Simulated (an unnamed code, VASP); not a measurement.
## CuI in VASP and in the unnamed code

```
CELL_PARAMETERS angstrom
3.95734 0.00000 0.00000
0.00000 3.95734 0.00000
0.00000 0.00000 6.17454
ATOMIC_POSITIONS crystal
Cu 0.00000 0.00000 0.00000
Cu 0.50000 0.50000 0.00000
I 0.00000 0.50000 0.27127
I 0.50000 0.00000 0.72873
```

Alike in both runs: functional LDA; k mesh 10 × 10 × 6; occupations fermi-dirac, width 0.08 eV; no spin polarisation.

The unnamed code relaxed the structure, and its values are those at the end. VASP's run is a single point on that final structure, the one shown.

|  | VASP | unnamed code |
| --- | --- | --- |
| version | VASP 6.6.1 | unnamed code |
| potentials or method | VASP PAW LDA potentials, release 64 (Cu, I) | PAW with the unnamed code's default frozen-core files, scalar-relativistic |
| plane-wave cutoff (eV) | 520 | 420 |
| valence electrons in the cell | 36 | 72 |

The unnamed code gave:

```
pressure (GPa)                     : 0.0
rms of the force components (eV/Å) : 0.000
```

Task: Estimate VASP's values.

Result: Pressure (GPa): 0.3; rms of the force components (eV/Å): 0.007.

LDA's correlation is that of Perdew and Zunger in VASP and of Perdew and Wang (1992) in the unnamed code. VASP's potentials hold 36 valence electrons a cell and the unnamed code's 72, so a difference there can come from the potentials and not from the codes.

Neither program's run includes spin-orbit coupling.

How long it took:

|  | VASP | unnamed code |
| --- | --- | --- |
| wall time | not given | 136 s |
| run on | 1 core | 1 thread |
| processor | Intel Xeon 6975P-C (Granite Rapids) | Intel Xeon Platinum 8488C (Sapphire Rapids) |
| launch command | `mpirun -np 1 vasp_std > vasp.out` | `dft run input.yaml --threads 1 --pin off --max-ram 3072MiB --backend cpu --events-out ev --progress --plain --runs-dir out` |

Each time is that of a single run on a host shared with other jobs, which can slow it. The unnamed code's time covers its whole relaxation, of 11 steps. The unnamed code was a development build.
